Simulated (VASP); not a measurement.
Wanted: the native input for a VASP 6.6.1 run.

```yaml
Task: single point
Functional: PBE
Potentials_or_basis: VASP PAW PBE potentials, release 64 (Ti_sv, Si)
Cutoff: 500 eV
k_mesh: 14 × 14 × 14
Occupations: fermi-dirac, width 0.05 eV
Spin: no spin polarisation
Dipole_correction: no
Further_INCAR_settings: ALGO = Normal; EDIFF = 1e-06; NBANDS = 15
```

The structure of TiSi (CsCl type) lies in POSCAR:

```
TiSi
1.0
    2.4717677740      0.0000000000      0.0000000000
    0.0000000000      2.4717677740      0.0000000000
    0.0000000000      0.0000000000      2.4717677740
Ti Si
1 1
Direct
    0.0000000000      0.0000000000      0.0000000000
    0.5000000000      0.5000000000      0.5000000000
```

One way to write it, as run:

INCAR

```
SYSTEM = TiSi
PREC = Accurate
ENCUT = 500
EDIFF = 1E-6
ISMEAR = -1
SIGMA = 0.05
LREAL = .False.
LASPH = .True.
NELM = 120
ALGO = Normal
ISIF = 2
LWAVE = .False.
LCHARG = .False.
GGA = PE
NBANDS = 15
GGA_COMPAT = .False.
```

KPOINTS

```
Automatic mesh
0
Gamma
  14 14 14
  0 0 0
```

Potentials or basis: VASP PAW PBE potentials, release 64 (Ti_sv, Si).

Command:

```bash
$ cat potpaw_PBE.64/Ti_sv/POTCAR potpaw_PBE.64/Si/POTCAR > POTCAR
$ mpirun -np 1 vasp_std > vasp.out
```

Results of the run:

```json
{"Pressure": "323.7 GPa", "Band gap on the k mesh": "zero (bands 8 and 9 overlap by 4.77 eV)"}
```

Caveat: the cell stands under pressure.

It took 39 s on 1 thread of Intel Xeon 8481C, on a shared host, peak memory 0.14 GiB.
